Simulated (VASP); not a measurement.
Set up this calculation in VASP 6.6.1, as the native input.

```yaml
Task: single point
Functional: r2SCAN
Potentials_or_basis: VASP PAW PBE potentials, release 64 (Ge_d)
Cutoff: 520 eV
k_mesh: 6 × 6 × 6
Occupations: fermi-dirac, width 0.1 eV
Spin: no spin polarisation
Dipole_correction: no
Further_INCAR_settings: ALGO = Normal; EDIFF = 1e-06; NBANDS = 36
```

Crystal: Ge.

```
Ge
1.0
     0.00000    2.88574    5.11566
     2.63050    0.00000    5.11566
     2.63050    2.88574    0.00000
Ge
4
Direct
  0.78675 0.78675 0.21325
  0.21813 0.21813 0.78187
  0.27351 0.72649 0.27351
  0.72649 0.27351 0.72649
```

The input as run:

POSCAR

```
Ge
1.0
    0.0000000000      2.8857400000      5.1156650000
    2.6304970000      0.0000000000      5.1156650000
    2.6304970000      2.8857400000      0.0000000000
Ge
4
Direct
    0.7867539502      0.7867539502      0.2132460498
    0.2181330000      0.2181330000      0.7818670000
    0.2735100000      0.7264900000      0.2735100000
    0.7264900000      0.2735100000      0.7264900000
```

INCAR.step1

```
ALGO = Normal
EDIFF = 1E-4
ENCUT = 520
GGA = PE
ISMEAR = -1
LASPH = True
LCHARG = False
LREAL = False
LWAVE = True
NBANDS = 36
NELM = 100
PREC = Accurate
SIGMA = 0.1
```

INCAR.step2

```
ALGO = Normal
EDIFF = 1E-6
ENCUT = 520
ISIF = 2
ISMEAR = -1
ISTART = 1
LASPH = True
LCHARG = False
LMIXTAU = True
LREAL = False
LWAVE = False
METAGGA = R2SCAN
NBANDS = 36
NELM = 100
PREC = Accurate
SIGMA = 0.1
```

KPOINTS

```
k-points
0
Gamma
  6 6 6
```

Potentials or basis: VASP PAW PBE potentials, release 64 (Ge_d).

Launch:

```console
$ cat potpaw_PBE.64/Ge_d/POTCAR > POTCAR
$ cp INCAR.step1 INCAR
$ mpirun -np 1 vasp_std > vasp.out
$ cp INCAR.step2 INCAR
$ mpirun -np 1 vasp_std > vasp.out
```

Results of the run:

| Quantity | Value |
| --- | --- |
| Pressure | -2.1 GPa |
| Largest force | 0.075 eV/Å |
| Band gap on the k mesh | zero (bands 28 and 29 overlap by 3.40 eV) |

Caveat: the PAW data sets were made with another functional, which shifts forces and pressure a little.

Wall time 14 min on 1 thread of Intel(R) Xeon(R) Platinum 8259CL CPU @ 2.50GHz (Skylake/Cascade Lake), on a shared host, peak memory 0.32 GiB.
